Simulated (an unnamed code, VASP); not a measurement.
## One calculation of MoW2C4, two programs

```
Mo W C
1.0
     3.98393    0.00000    0.00000
     0.00000    3.98393    0.00000
     0.00000    0.00000    5.51928
Mo W C
1 2 4
Direct
  0.00000 0.00000 0.14422
  0.50000 0.00000 0.49806
  0.00000 0.50000 0.49806
  0.80618 0.80618 0.79725
  0.19382 0.19382 0.79725
  0.19382 0.80618 0.79725
  0.80618 0.19382 0.79725
```

Alike in both runs: functional PBE; k mesh 4 × 4 × 3; occupations gaussian, width 0.2 eV; no spin polarisation.

The unnamed code relaxed the structure, and its values are those at the end. VASP's run is a single point on that final structure, the one shown.

|  | VASP | unnamed code |
| --- | --- | --- |
| version | VASP 6.6.1 | unnamed code |
| potentials or method | VASP PAW PBE potentials, release 64 (Mo_sv, W_sv, C_h) | scalar-relativistic, plane waves, PAW |
| plane-wave cutoff (eV) | 1300 | 420 |
| valence electrons in the cell | 58 | 58 |

|  | VASP | unnamed code | unnamed code less VASP |
| --- | --- | --- | --- |
| gap on the k mesh at the Fermi level (eV) | none | none | - |
| pressure (GPa) | 0.3 | -0.2 | -0.43 |
| rms of the force components (eV/Å) | 0.022 | 0.006 | -0.0160 |

A gap of «none» marks a metal or a gap that the smearing closes.

The k mesh is coarse, so the values compare programs but aren't converged. Neither program's run includes spin-orbit coupling.

How long it took:

|  | unnamed code | VASP |
| --- | --- | --- |
| wall time | 50 s | not given |
| run on | 1 thread | 1 core |
| processor | Intel Xeon at 2.7 GHz | AMD EPYC 7R43 (Zen 3) |
| launch command | `dft run input.yaml --threads 1 --pin off --max-ram 2560MiB --backend cpu --events-out ev --progress --plain --runs-dir out` | `mpirun -np 1 vasp_std > vasp.out` |

Each run was timed once on a host shared with other jobs, which can slow it. The unnamed code's time covers its whole relaxation, of 11 steps. The unnamed code was a development build.
